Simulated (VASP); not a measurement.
# InAs (l) (Imm2) in VASP: notebook, part 2 of 2

VASP 6.6.1. The steps go on from the part before.

## 3. Single point, LDA

Input file INCAR:

```
SYSTEM = InAs
PREC = Accurate ; ENCUT = 520
EDIFF = 1E-6 ; ISMEAR = 0
SIGMA = 0.1 ; LREAL = .FALSE.
LASPH = .TRUE. ; NELM = 100
ALGO = Normal ; ISIF = 2
LWAVE = .FALSE. ; LCHARG = .TRUE.
GGA = CA ; LELF = .TRUE.
LVHAR = .TRUE. ; NBANDS = 26
```

Input file KPOINTS:

```
Automatic mesh
0
G
  10 8 10
  0 0 0
```

Input file POSCAR:

```
InAs
1.0
    4.2690885202      0.0000000000      0.0000000000
    0.0000000000      6.0374028843      0.0000000000
    0.0000000000      0.0000000000      4.2514252039
In As
2 2
Direct
    0.0000000000      0.0000000000      0.0000000000
    0.5000000000      0.5000000000      0.5000000000
    0.0000000000      0.2500000000      0.5000000000
    0.5000000000      0.7500000000      0.0000000000
```

Potentials or basis: VASP PAW LDA potentials, release 64 (In_d, As).

Started as:

```sh
$ cat potpaw_LDA.64/In_d/POTCAR potpaw_LDA.64/As/POTCAR > POTCAR
$ mpirun -np 1 vasp_std > vasp.out
```

OUTCAR:

```text
SYSTEM = InAs
   PREC = Accurate
   ENCUT = 520
   EDIFF = 1E-6
   ISMEAR = 0
   LREAL = .FALSE.
   LASPH = .TRUE.
   NELM = 100
   ISIF = 2
   GGA = CA

 ion  position               nearest neighbor table
   1  0.000  0.000  0.000-   3 2.61   3 2.61   4 2.61   4 2.61
   2  0.500  0.500  0.500-   4 2.61   4 2.61   3 2.61   3 2.61
   3  0.000  0.250  0.500-   1 2.61   1 2.61   2 2.61   2 2.61
   4  0.500  0.750  0.000-   2 2.61   2 2.61   1 2.61   1 2.61

  LATTYP: Found a simple orthorhombic cell.
 ALAT       =     4.2514252039
 B/A-ratio  =     1.0041546812
 C/A-ratio  =     1.4200891689

  Lattice vectors:

 A1 = (   0.0000000000,   0.0000000000,   4.2514252039)
 A2 = (   4.2690885202,   0.0000000000,   0.0000000000)
 A3 = (   0.0000000000,   6.0374028843,   0.0000000000)

Analysis of symmetry for initial positions (statically):
=====================================================================
 Subroutine PRICEL returns following result:

  LATTYP: Found a body centered orthorhombic cell.
 ALAT       =     4.2514252039
 B/A-ratio  =     1.0041546812
 C/A-ratio  =     1.4200891689

  Lattice vectors:

 A1 = (  -2.1345442601,  -3.0187014421,  -2.1257126020)
 A2 = (   2.1345442601,  -3.0187014422,   2.1257126020)
 A3 = (  -2.1345442601,   3.0187014422,   2.1257126020)

   2 primitive cells build up your supercell.

 Routine SETGRP: Setting up the symmetry group for a
 simple orthorhombic supercell.

 Subroutine GETGRP returns: Found  4 space group operations
 (whereof  4 operations were pure point group operations)
 out of a pool of  8 trial point group operations.

The static configuration has the point symmetry C_2v.

Analysis of symmetry for dynamics (positions and initial velocities):
=====================================================================
 Subroutine PRICEL returns following result:

  LATTYP: Found a body centered orthorhombic cell.
 ALAT       =     4.2514252039
 B/A-ratio  =     1.0041546812
 C/A-ratio  =     1.4200891689

  Lattice vectors:

 A1 = (  -2.1345442601,  -3.0187014421,  -2.1257126020)
 A2 = (   2.1345442601,  -3.0187014422,   2.1257126020)
 A3 = (  -2.1345442601,   3.0187014422,   2.1257126020)

   2 primitive cells build up your supercell.

 Routine SETGRP: Setting up the symmetry group for a
 simple orthorhombic supercell.

 Subroutine GETGRP returns: Found  4 space group operations
 (whereof  4 operations were pure point group operations)
 out of a pool of  8 trial point group operations.

The dynamic configuration has the point symmetry C_2v.

 Subroutine INISYM returns: Found  4 space group operations
 (whereof  4 operations are pure point group operations),
 and found     2 'primitive' translations

----------------------------------------------------------------------------------------

                                     Primitive cell

  volume of cell :      54.7886

  direct lattice vectors                    reciprocal lattice vectors
    -2.134544260 -3.018701442 -2.125712602    -0.234242039 -0.165634134  0.000000000
     2.134544260 -3.018701442  2.125712602    -0.000000000 -0.165634134  0.235215240
    -2.134544260  3.018701442  2.125712602    -0.234242039  0.000000000  0.235215240

  length of vectors
[... 35 lines left out ...]
 Found    180 irreducible k-points:

 Following reciprocal coordinates:
            Coordinates               Weight
  0.000000  0.000000  0.000000      1.000000
  0.100000  0.000000  0.000000      2.000000
  0.200000  0.000000  0.000000      2.000000
  0.300000  0.000000  0.000000      2.000000
  0.400000  0.000000  0.000000      2.000000
  0.500000  0.000000  0.000000      1.000000
[... 16 lines left out ...]
  0.400000  0.375000  0.000000      4.000000
  0.500000  0.375000  0.000000      2.000000
 [... further k-points ...]
   k-points           NKPTS =    180   k-points in BZ     NKDIM =    180   number of bands    NBANDS=     26
   number of dos      NEDOS =    301   number of ions     NIONS =      4
   total plane-waves  NPLWV =  49152
   dimension x,y,z NGX =    32 NGY =   48 NGZ =   32
   dimension x,y,z NGXF=    64 NGYF=   96 NGZF=   64
   ions per type =               2   2
   NGX,Y,Z   is equivalent  to a cutoff of  12.46, 13.22, 12.51 a.u.
   NGXF,Y,Z  is equivalent  to a cutoff of  24.92, 26.43, 25.03 a.u.
 SYSTEM =  InAs
   PREC   = accura    normal or accurate (medium, high low for compatibility)
   ISTART =      0    job   : 0-new  1-cont  2-samecut
   ICHARG =      2    charge: 1-file 2-atom 10-const
   ISPIN  =      1    spin polarized calculation?
   LNONCOLLINEAR =      F non collinear calculations
   LSORBIT =      F    spin-orbit coupling
   LASPH  =      T    aspherical Exc in radial PAW
   ENCUT  =  520.0 eV  38.22 Ry    6.18 a.u.   7.94 11.23  7.90*2*pi/ulx,y,z
   NELM   =    100;   NELMIN=  2; NELMDL= -5     # of ELM steps
   EDIFF  = 0.1E-05   stopping-criterion for ELM
   LREAL  =      F    real-space projection
   EDIFFG = 0.1E-04   stopping-criterion for IOM
   NSW    =      0    number of steps for IOM
   IBRION =     -1    ionic relax: 0-MD 1-quasi-New 2-CG
   NFREE  =      0    steps in history (QN), initial steepest desc. (CG)
   ISIF   =      2    stress and relaxation
   ISYM   =      2    0-nonsym 1-usesym 2-fastsym
   POTIM  = 0.5000    time-step for ionic-motion
   TEBEG  =    0.0;   TEEND  =   0.0 temperature during run
   PSTRESS=    0.0 pullay stress
   NELECT =      36.0000    total number of electrons
   NUPDOWN=      -1.0000    fix difference up-down
   EMIN   =  10.00;   EMAX   =-10.00  energy-range for DOS
   EFERMI =   0.00;   METHOD = LEGACY
   ISMEAR =     0;   SIGMA  =   0.10  broadening in eV -4-tet -1-fermi 0-gaus
   EFERMI_NEDOS =   21; number of points for ismear=-14 and -15
   IALGO  =     38    algorithm
   IMIX   =      4    mixing-type and parameters
     AMIX     =   0.40;   BMIX     =  1.00
     AMIX_MAG =   1.60;   BMIX_MAG =  1.00
  volume/ion in A,a.u.               =      27.39       184.87
  Fermi-wavevector in a.u.,A,eV,Ry     =   1.129629  2.134689 17.361863  1.276061
  Thomas-Fermi vector in A             =   2.266323
   LORBIT       =      0    0 simple, 1 ext, 2 COOP (PROOUT), +10 PAW based schemes
   GGA     = CA    functional components
   LHFCALC =     F    Hartree Fock is set to
   AEXX    =    0.0000 exact exchange contribution
   IVDW    =     0    specifies the selected vdW correction
   LEPSILON=     F    determine dielectric tensor
   LRPA    =     F    only Hartree local field effects (RPA)
 non-spin polarized calculation
 Gauss-broadening in eV      SIGMA  =   0.10
  energy-cutoff  :      520.00
  volume of cell :      109.58
 maximum number of plane-waves:      2972
 NGX is ok and might be reduce to    32
   NGX = 15   NGY = 23   NGZ = 15

 number of electron      36.0000019 magnetization

 Free energy of the ion-electron system (eV)
  ---------------------------------------------------
  ext. energy  EPLUGINS =         0.00000000
  ---------------------------------------------------
  free energy    TOTEN  =       -18.05936011 eV

  energy without entropy =      -18.05907678  energy(sigma->0) =      -18.05921845

 E-fermi :   4.4893     XC(G=0):  -9.4506

 val. band max:        4.4378758652   @ k =   0.0000   0.0000   0.0000
 cond. band min:       5.2021083821   @ k =   0.0000   0.0000   0.1000
 fundamental gap:      0.7642325169
 Fermi energy:         4.4892680395

 k-point     1 :       0.0000    0.0000    0.0000
  band No.  band energies     occupation
      1     -10.1401      2.00000
      2      -9.9470      2.00000
      3      -9.9467      2.00000
      4      -9.9450      2.00000
      5      -9.8623      2.00000
      6      -9.8593      2.00000
[... 685 lines left out ...]
     25      11.2424      0.00000
     26      11.2424      0.00000

 [... further k-points ...]

------------------------ aborting loop because EDIFF is reached ----------------------------------------

  FORCE on cell =-STRESS in cart. coord.  units (eV):
  Direction    XX          YY          ZZ          XY          YZ          ZX
  --------------------------------------------------------------------------------------
  -------------------------------------------------------------------------------------
  Total       -0.1203108     -0.0018426      0.2328648      0.0000000      0.0000000      0.0000000
  in kB       -1.7591197     -0.0269418      3.4048228      0.0000000      0.0000000      0.0000000
  external PRESSURE =       0.5395871 kB  Pullay stress =       0.0000000 kB

 VOLUME and BASIS-vectors are now :
 -----------------------------------------------------------------------------
  energy-cutoff  :      520.00
  volume of cell :      109.58
      direct lattice vectors                 reciprocal lattice vectors
     4.269088520  0.000000000  0.000000000     0.234242039  0.000000000  0.000000000
     0.000000000  6.037402884  0.000000000     0.000000000  0.165634134  0.000000000
     0.000000000  0.000000000  4.251425204     0.000000000  0.000000000  0.235215240

 POSITION                                       TOTAL-FORCE (eV/Angst)
 -----------------------------------------------------------------------------------
      0.00000      0.00000      0.00000         0.000000     -0.033442     -0.000000
      2.13454      3.01870      2.12571        -0.000000     -0.033442      0.000000
      0.00000      1.50935      2.12571         0.000000      0.033442     -0.000000
      2.13454      4.52805      0.00000         0.000000      0.033442     -0.000000
 -----------------------------------------------------------------------------------
    total drift:                                0.000000     -0.000141     -0.000000

  FREE ENERGIE OF THE ION-ELECTRON SYSTEM (eV)
  ---------------------------------------------------
  free  energy   TOTEN  =       -18.0593601126 eV

  energy  without entropy=      -18.0590767815  energy(sigma->0) =      -18.05921845
```

stdout:

```text
POSCAR found type information on POSCAR InAs
 POSCAR found :  2 types and       4 ions
 scaLAPACK will be used
 LDA part: xc-table for (Slater(with rela. corr.)+CA(PZ))
 , standard interpolation
 POSCAR, INCAR and KPOINTS ok, starting setup
 FFT: planning ... GRIDC
 FFT: planning ... GRID_SOFT
 FFT: planning ... GRID
 WAVECAR not read
 entering main loop
```

It took 2.6 min on 1 thread of Intel Xeon Platinum 8559C (Emerald Rapids), shared host; peak memory 0.52 GiB.

Results:

- Free energy: -18.0594 eV
- Pressure: 0.1 GPa
- Largest force: 0.033 eV/Å

Forces in eV/Å, atoms in the order of the input:
```
In   0.000 -0.033  0.000
In   0.000 -0.033  0.000
As   0.000  0.033  0.000
As   0.000  0.033  0.000
```

Caveat: spin-orbit coupling is left out, which moves the levels of the heavy elements.

## 4. Single point, LDA

Input file INCAR:

```
SYSTEM = InAs
PREC = Accurate
ENCUT = 520
EDIFF = 1E-7
ISMEAR = 0
SIGMA = 0.1
LREAL = .False.
LASPH = .True.
NELM = 100
ALGO = Normal
ISIF = 2
LWAVE = .False.
LCHARG = .True.
LELF = .True.
LVHAR = .True.
NBANDS = 26
```

Input file KPOINTS:

```
regular mesh
0
Gamma
  10 8 10
  0 0 0
```

Input file POSCAR:

```
InAs
1.0
    4.2690885202      0.0000000000      0.0000000000
    0.0000000000      6.0374028843      0.0000000000
    0.0000000000      0.0000000000      4.2552499044
In As
2 2
Direct
    0.0000000000     -0.0002786283      0.0000000000
    0.5000000000      0.4997213717      0.5000000000
    0.0000000000      0.2502786283      0.5000000000
    0.5000000000      0.7502786283      0.0000000000
```

Potentials or basis: VASP PAW LDA potentials, release 64 (In_d, As).

Started as:

```sh
$ cat potpaw_LDA.64/In_d/POTCAR potpaw_LDA.64/As/POTCAR > POTCAR
$ mpirun -np 1 vasp_std > vasp.out
```

OUTCAR:

```text
SYSTEM = InAs
   PREC = Accurate
   ENCUT = 520
   EDIFF = 1E-7
   ISMEAR = 0
   LREAL = .False.
   LASPH = .True.
   NELM = 100
   ISIF = 2

 ion  position               nearest neighbor table
   1  0.000  1.000  0.000-   3 2.61   3 2.61   4 2.61   4 2.61
   2  0.500  0.500  0.500-   4 2.61   4 2.61   3 2.61   3 2.61
   3  0.000  0.250  0.500-   1 2.61   1 2.61   2 2.61   2 2.61
   4  0.500  0.750  0.000-   2 2.61   2 2.61   1 2.61   1 2.61

  LATTYP: Found a simple orthorhombic cell.
 ALAT       =     4.2552499044
 B/A-ratio  =     1.0032521276
 C/A-ratio  =     1.4188127654

  Lattice vectors:

 A1 = (   0.0000000000,   0.0000000000,   4.2552499044)
 A2 = (   4.2690885202,   0.0000000000,   0.0000000000)
 A3 = (   0.0000000000,   6.0374028843,   0.0000000000)

Analysis of symmetry for initial positions (statically):
=====================================================================
 Subroutine PRICEL returns following result:

  LATTYP: Found a body centered orthorhombic cell.
 ALAT       =     4.2552499044
 B/A-ratio  =     1.0032521276
 C/A-ratio  =     1.4188127654

  Lattice vectors:

 A1 = (  -2.1345442601,  -3.0187014422,  -2.1276249522)
 A2 = (   2.1345442601,  -3.0187014422,   2.1276249522)
 A3 = (  -2.1345442601,   3.0187014422,   2.1276249522)

   2 primitive cells build up your supercell.

 Routine SETGRP: Setting up the symmetry group for a
 simple orthorhombic supercell.

 Subroutine GETGRP returns: Found  4 space group operations
 (whereof  4 operations were pure point group operations)
 out of a pool of  8 trial point group operations.

The static configuration has the point symmetry C_2v.

Analysis of symmetry for dynamics (positions and initial velocities):
=====================================================================
 Subroutine PRICEL returns following result:

  LATTYP: Found a body centered orthorhombic cell.
 ALAT       =     4.2552499044
 B/A-ratio  =     1.0032521276
[... 135 lines left out ...]
   IMIX   =      4    mixing-type and parameters
     AMIX     =   0.40;   BMIX     =  1.00
     AMIX_MAG =   1.60;   BMIX_MAG =  1.00
  volume/ion in A,a.u.               =      27.42       185.03
  Fermi-wavevector in a.u.,A,eV,Ry     =   1.129290  2.134049 17.351458  1.275296
  Thomas-Fermi vector in A             =   2.265983
   LORBIT       =      0    0 simple, 1 ext, 2 COOP (PROOUT), +10 PAW based schemes
   GGA     = CA    functional components
   LHFCALC =     F    Hartree Fock is set to
   AEXX    =    0.0000 exact exchange contribution
   IVDW    =     0    specifies the selected vdW correction
   LEPSILON=     F    determine dielectric tensor
   LRPA    =     F    only Hartree local field effects (RPA)
 non-spin polarized calculation
 Gauss-broadening in eV      SIGMA  =   0.10
  energy-cutoff  :      520.00
  volume of cell :      109.68
 maximum number of plane-waves:      2980
 NGX is ok and might be reduce to    32
   NGX = 15   NGY = 23   NGZ = 15

 number of electron      36.0000019 magnetization

 Free energy of the ion-electron system (eV)
  ---------------------------------------------------
  ext. energy  EPLUGINS =         0.00000000
  ---------------------------------------------------
  free energy    TOTEN  =       -18.05965173 eV

  energy without entropy =      -18.05936997  energy(sigma->0) =      -18.05951085

 E-fermi :   4.4802     XC(G=0):  -9.4467

 val. band max:        4.4332820654   @ k =   0.0000   0.0000   0.0000
 cond. band min:       5.1918093272   @ k =   0.0000   0.1250   0.0000
 fundamental gap:      0.7585272618
 Fermi energy:         4.4802090940

 k-point     1 :       0.0000    0.0000    0.0000
  band No.  band energies     occupation
      1     -10.1469      2.00000
      2      -9.9539      2.00000
      3      -9.9535      2.00000
      4      -9.9534      2.00000
      5      -9.8689      2.00000
      6      -9.8680      2.00000
[... 685 lines left out ...]
     25      11.2343      0.00000
     26      11.2343      0.00000

 [... further k-points ...]

------------------------ aborting loop because EDIFF is reached ----------------------------------------

  FORCE on cell =-STRESS in cart. coord.  units (eV):
  Direction    XX          YY          ZZ          XY          YZ          ZX
  --------------------------------------------------------------------------------------
  -------------------------------------------------------------------------------------
  Total       -0.0630383     -0.0259081      0.1048580      0.0000000      0.0000000      0.0000000
  in kB       -0.9208829     -0.3784739      1.5317995      0.0000000      0.0000000      0.0000000
  external PRESSURE =       0.0774809 kB  Pullay stress =       0.0000000 kB

 VOLUME and BASIS-vectors are now :
 -----------------------------------------------------------------------------
  energy-cutoff  :      520.00
  volume of cell :      109.68
      direct lattice vectors                 reciprocal lattice vectors
     4.269088520  0.000000000  0.000000000     0.234242039  0.000000000  0.000000000
     0.000000000  6.037402884  0.000000000     0.000000000  0.165634134  0.000000000
     0.000000000  0.000000000  4.255249904     0.000000000  0.000000000  0.235003824

 POSITION                                       TOTAL-FORCE (eV/Angst)
 -----------------------------------------------------------------------------------
      0.00000      6.03572      0.00000         0.000000     -0.000269     -0.000000
      2.13454      3.01702      2.12762         0.000000     -0.000269     -0.000000
      0.00000      1.51103      2.12762        -0.000000      0.000269      0.000000
      2.13454      4.52973      0.00000        -0.000000      0.000269      0.000000
 -----------------------------------------------------------------------------------
    total drift:                                0.000000     -0.000064     -0.000000

  FREE ENERGIE OF THE ION-ELECTRON SYSTEM (eV)
  ---------------------------------------------------
  free  energy   TOTEN  =       -18.0596517347 eV

  energy  without entropy=      -18.0593699709  energy(sigma->0) =      -18.05951085
```

OSZICAR:

```text
N       E                     dE             d eps       ncg     rms          rms(c)
DAV:   1     0.302186605143E+03    0.30219E+03   -0.16342E+04  9360   0.154E+03
DAV:   2     0.127631567283E+02   -0.28942E+03   -0.28048E+03  9528   0.375E+02
DAV:   3    -0.174009335955E+02   -0.30164E+02   -0.29762E+02 11832   0.136E+02
DAV:   4    -0.186304895830E+02   -0.12296E+01   -0.12265E+01 11164   0.284E+01
DAV:   5    -0.186923346582E+02   -0.61845E-01   -0.61836E-01 14594   0.587E+00    0.678E+00
DAV:   6    -0.181388751945E+02    0.55346E+00   -0.81618E-01 12920   0.130E+01    0.372E+00
DAV:   7    -0.180679652482E+02    0.70910E-01   -0.39142E-01 14448   0.404E+00    0.816E-01
DAV:   8    -0.180602815616E+02    0.76837E-02   -0.42042E-02 14228   0.236E+00    0.429E-01
DAV:   9    -0.180597253210E+02    0.55624E-03   -0.27773E-03 12936   0.518E-01    0.226E-01
DAV:  10    -0.180596645651E+02    0.60756E-04   -0.65066E-04 13416   0.323E-01    0.101E-01
DAV:  11    -0.180596570041E+02    0.75610E-05   -0.24412E-04 12844   0.220E-01    0.482E-02
DAV:  12    -0.180596517494E+02    0.52547E-05   -0.18636E-05 14368   0.378E-02    0.896E-03
DAV:  13    -0.180596517272E+02    0.22181E-07   -0.22737E-06 11056   0.720E-03    0.499E-03
DAV:  14    -0.180596517347E+02   -0.75270E-08   -0.18336E-07  8220   0.371E-03
   1 F= -.18059652E+02 E0= -.18059511E+02  d E =-.281764E-03
```

Run time: 2.5 min. Hardware: 1 thread of Intel Xeon Platinum 8559C (Emerald Rapids), shared host; peak memory 0.51 GiB.

Results:

```yaml
Free_energy: -18.0597 eV
Pressure: 0.0 GPa
```

Levels at points of the mesh, in eV from the Fermi level:
```csv
k point,band 15,band 16,band 17,band 18,band 19,band 20,band 21,band 22
"(0.00, 0.00, 0.00)",-2.41,-0.41,-0.07,-0.07,-0.05,1.35,1.91,3.75
"(0.50, 0.00, 0.00)",-2.97,-2.97,-1.11,-1.11,2.47,2.47,4.85,4.85
"(0.00, 0.50, 0.00)",-1.53,-1.53,-1.50,-1.50,2.09,2.09,2.63,2.63
"(0.50, 0.50, 0.00)",-1.08,-1.08,-1.06,-1.06,0.78,0.78,4.55,4.55
"(0.00, 0.00, 0.50)",-2.96,-2.96,-1.14,-1.14,2.43,2.43,4.83,4.83
"(0.50, 0.00, 0.50)",-2.44,-2.44,-2.44,-2.44,1.34,1.34,1.89,1.89
"(0.00, 0.50, 0.50)",-1.08,-1.08,-1.08,-1.08,0.75,0.75,4.54,4.54
"(0.50, 0.50, 0.50)",-3.08,-3.08,-3.01,-3.01,4.10,4.10,4.14,4.14
```

Caveat: spin-orbit coupling is left out, which moves the levels of the heavy elements.
